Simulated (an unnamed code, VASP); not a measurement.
## One calculation of TiAl2, two programs

File INCAR:

```
SYSTEM = TiAl2
PREC     = Accurate       ! precision mode
ENCUT    = 520            ! plane-wave cutoff, eV
EDIFF    = 1E-6           ! SCF threshold, eV
ISMEAR   = 0              ! smearing method
SIGMA    = 0.1            ! smearing width, eV
LREAL    = .False.        ! projectors in reciprocal space
LASPH    = .True.         ! aspherical terms in the spheres
NELM     = 60             ! most SCF steps
ALGO     = Fast           ! electronic algorithm
ISIF     = 2              ! what is computed and relaxed
LWAVE    = .False.        ! write WAVECAR
LCHARG   = .False.        ! write CHGCAR
GGA      = PS             ! functional
NBANDS   = 27             ! bands
```

KPOINTS

```
Automatic mesh
0
Gamma
  10 10 10
  0 0 0
```

File POSCAR:

```
TiAl2
1.0
    1.9795500000     -6.0472000000      0.0000000000
    1.9795500000      6.0472000000      0.0000000000
    0.0000000000      0.0000000000      4.0315000000
Ti Al
2 4
Direct
    0.6490000000      0.3510000000      0.0000000000
    0.3510000000      0.6490000000      0.0000000000
    0.0000000000      0.0000000000      0.0000000000
    0.8240000000      0.1760000000      0.5000000000
    0.1760000000      0.8240000000      0.5000000000
    0.5000000000      0.5000000000      0.5000000000
```

Input for the unnamed code:

```yaml
crystal:
  lattice:
    - [1.97955, -6.0472, 0.0]
    - [1.97955, 6.0472, 0.0]
    - [0.0, 0.0, 4.0315]
  atoms:
    - { symbol: Ti, position: [0.649, 0.351, 0.0] }
    - { symbol: Ti, position: [0.351, 0.649, 0.0] }
    - { symbol: Al, position: [0.0, 0.0, 0.0] }
    - { symbol: Al, position: [0.824, 0.176, 0.5] }
    - { symbol: Al, position: [0.176, 0.824, 0.5] }
    - { symbol: Al, position: [0.5, 0.5, 0.5] }
basis:
  ecutwfc: 420
kpoints:
  mp_grid: { grid: [10, 10, 10] }
hamiltonian:
  xc: pbesol
scf:
  occupations: { method: gaussian, width: 0.1 }
output:
  forces: true
  stress: true
  eigenvalues: true
  populations: true
```

Alike in both runs: task single point; functional PBEsol; k mesh 10 × 10 × 10; occupations gaussian, width 0.1 eV; no spin polarisation.

```csv
,VASP,unnamed code
version,VASP 6.6.1,unnamed code
potentials or method,"VASP PAW PBE potentials, release 64 (Ti_sv, Al)","scalar-relativistic, plane waves, PAW"
plane-wave cutoff (eV),520,420
valence electrons in the cell,36,36
```

VASP gave:

- gap on the k mesh at the Fermi level (eV): none
- pressure (GPa): -2.7
- traceless stress, the component that is largest in VASP (GPa): 1.69
- rms of the force components (eV/Å): 0.295

Which values does the unnamed code return?

gap on the k mesh at the Fermi level (eV): none; pressure (GPa): -2.8; traceless stress, the component that is largest in VASP (GPa): 1.69; rms of the force components (eV/Å): 0.293.

VASP's potentials were made for PBE, not for PBEsol. Atom by atom the forces differ by 0.002 eV/Å (rms over components). A gap of «none» marks a metal or a gap that the smearing closes. With one functional, cell and mesh, what is left measures potentials, basis and numerics.

How long it took:

|  | unnamed code | VASP |
| --- | --- | --- |
| wall time | 14 s | not given |
| run on | 1 thread | 1 core |
| processor | Intel Xeon 6975P-C (Granite Rapids) | Intel Xeon Platinum 8259CL (Skylake/Cascade Lake) |
| launch command | `dft run input.yaml --threads 1 --pin off --max-ram 2560MiB --backend cpu --events-out ev --progress --plain --runs-dir out` | `mpirun -np 1 vasp_std > vasp.out` |

Each time is that of a single run on a host shared with other jobs, which can slow it. A run may also have computed things that aren't shown. The unnamed code was a development build.
